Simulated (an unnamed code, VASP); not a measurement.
## One calculation of GdO, two programs

File INCAR:

```
PREC = Accurate ; ENCUT = 600
EDIFF = 1E-6 ; ISMEAR = 0
SIGMA = 0.05 ; LREAL = False
LASPH = True ; NELM = 200
ALGO = Normal ; ISIF = 2
LWAVE = False ; LCHARG = True
ISPIN = 2 ; MAGMOM = 7.61 7.61 0 0
LORBIT = 11 ; LMAXMIX = 6
LDAU = True ; LDAUTYPE = 2
LDAUL = 3 -1 ; LDAUU = 1 0
LDAUJ = 0 0 ; LDAUPRINT = 1
GGA = PS ; LELF = True
LVHAR = True ; NBANDS = 36
GGA_COMPAT = False
```

KPOINTS

```
Automatic mesh
0
Gamma
  6 6 6
```

Contents of POSCAR:

```
GdO
1.0
    0.0000000000      2.7000000000      2.7000000000
    2.7000000000      0.0000000000      2.7000000000
    5.4000000000      5.4000000000      0.0000000000
Gd O
2 2
Direct
    0.0000000000      0.0000000000      0.0000000000
    0.0000000000      0.0000000000      0.5000000000
    0.2500000000      0.2500000000      0.1250000000
    0.2500000000      0.2500000000      0.6250000000
```

Input for the unnamed code:

```yaml
crystal:
  lattice:
    - [0.0, 2.7, 2.7]
    - [2.7, 0.0, 2.7]
    - [5.4, 5.4, 0.0]
  atoms:
    - { symbol: Gd, position: [0.0, 0.0, 0.0], spin: 7.0 }
    - { symbol: O, position: [0.25, 0.25, 0.125] }
    - { symbol: Gd, position: [0.0, 0.0, 0.5], spin: 7.0 }
    - { symbol: O, position: [0.25, 0.25, 0.625] }
basis:
  ecutwfc: 420
  ecutrho_ratio: 4
kpoints:
  mp_grid: { grid: [6, 6, 6] }
hamiltonian:
  xc: pbesol
  hubbard:
    sites:
      - { site: 0, l: f, u_eff: 1.0, starting_ns: [{ spin: up, occupation_matrix: s0up }, { spin: down, occupation_matrix: s0down }] }
      - { site: 2, l: f, u_eff: 1.0, starting_ns: [{ spin: up, occupation_matrix: s2up }, { spin: down, occupation_matrix: s2down }] }
    occupation_matrices:
      s0up:
        matrix:
          - [0.97, 0.0, 0.0, 0.0, 0.0, 0.0, 0.0]
          - [0.0, 0.97, 0.0, 0.0, 0.0, 0.0, 0.0]
          - [0.0, 0.0, 0.97, 0.0, 0.0, 0.0, 0.0]
          - [0.0, 0.0, 0.0, 0.97, 0.0, 0.0, 0.0]
          - [0.0, 0.0, 0.0, 0.0, 0.97, 0.0, 0.0]
          - [0.0, 0.0, 0.0, 0.0, 0.0, 0.97, 0.0]
          - [0.0, 0.0, 0.0, 0.0, 0.0, 0.0, 0.97]
      s0down:
        matrix:
          - [0.02, 0.0, 0.0, 0.0, 0.0, 0.0, 0.0]
          - [0.0, 0.02, 0.0, 0.0, 0.0, 0.0, 0.0]
          - [0.0, 0.0, 0.02, 0.0, 0.0, 0.0, 0.0]
          - [0.0, 0.0, 0.0, 0.02, 0.0, 0.0, 0.0]
          - [0.0, 0.0, 0.0, 0.0, 0.02, 0.0, 0.0]
          - [0.0, 0.0, 0.0, 0.0, 0.0, 0.02, 0.0]
          - [0.0, 0.0, 0.0, 0.0, 0.0, 0.0, 0.02]
      s2up:
        matrix:
          - [0.97, 0.0, 0.0, 0.0, 0.0, 0.0, 0.0]
          - [0.0, 0.97, 0.0, 0.0, 0.0, 0.0, 0.0]
          - [0.0, 0.0, 0.97, 0.0, 0.0, 0.0, 0.0]
          - [0.0, 0.0, 0.0, 0.97, 0.0, 0.0, 0.0]
          - [0.0, 0.0, 0.0, 0.0, 0.97, 0.0, 0.0]
          - [0.0, 0.0, 0.0, 0.0, 0.0, 0.97, 0.0]
          - [0.0, 0.0, 0.0, 0.0, 0.0, 0.0, 0.97]
      s2down:
        matrix:
          - [0.02, 0.0, 0.0, 0.0, 0.0, 0.0, 0.0]
          - [0.0, 0.02, 0.0, 0.0, 0.0, 0.0, 0.0]
          - [0.0, 0.0, 0.02, 0.0, 0.0, 0.0, 0.0]
          - [0.0, 0.0, 0.0, 0.02, 0.0, 0.0, 0.0]
          - [0.0, 0.0, 0.0, 0.0, 0.02, 0.0, 0.0]
          - [0.0, 0.0, 0.0, 0.0, 0.0, 0.02, 0.0]
          - [0.0, 0.0, 0.0, 0.0, 0.0, 0.0, 0.02]
    ns_hold: { iters: 10 }
scf:
  occupations: { method: gaussian, width: 0.05 }
  lower_state_search: "off"
  max_iter: 150
output:
  forces: true
  stress: true
  eigenvalues: true
  populations: true
  hubbard: { sites: [{ site: 0, l: f }, { site: 2, l: f }] }
  write_density: true
  write_potential: true
  elf: true
  volumetric_format: npy
magnetization:
  spin_polarized: true
```

Alike in both runs: task single point; functional PBEsol; k mesh 6 × 6 × 6; occupations gaussian, width 0.05 eV; collinear spin; Hubbard terms Gd f U = 1.0 eV.

|  | VASP | unnamed code |
| --- | --- | --- |
| version | VASP 6.6.1 | unnamed code |
| potentials or method | VASP PAW PBE potentials, release 64 (Gd, O) | scalar-relativistic, plane waves, PAW |
| plane-wave cutoff (eV) | 600 | 420 |
| valence electrons in the cell | 48 | 48 |

```tsv
	VASP	unnamed code	unnamed code less VASP
gap on the k mesh at the Fermi level (eV)	none	none	-
pressure (GPa)	-4.5	-4.5	-0.01
net moment per atom (μB)	3.87	3.86	-0.013
size of the moment on the site where the two differ most (μB)	6.98	6.92	-0.063
```

VASP's potentials were made for PBE, not for PBEsol. Site moments also hang on the region over which each program counts them. The programs project onto different local orbitals, so the same U acts differently, and such runs can settle in different states. A gap of «none» marks a metal or a gap that the smearing closes. The unnamed code's warnings: filled band counts differ across k points.

Spin-orbit coupling is off throughout.

Run times:

- unnamed code: 10 s of wall time on 4 threads of an Arm Neoverse V2, started by `dft run input.yaml --threads 4 --pin off --max-ram 6144MiB --backend cpu --events-out ev --progress --plain --runs-dir out`.

Each run was timed once on a shared host, so it is rough. A time includes anything else that the run computed. The unnamed code was a development build. These times show the scale of the cost.
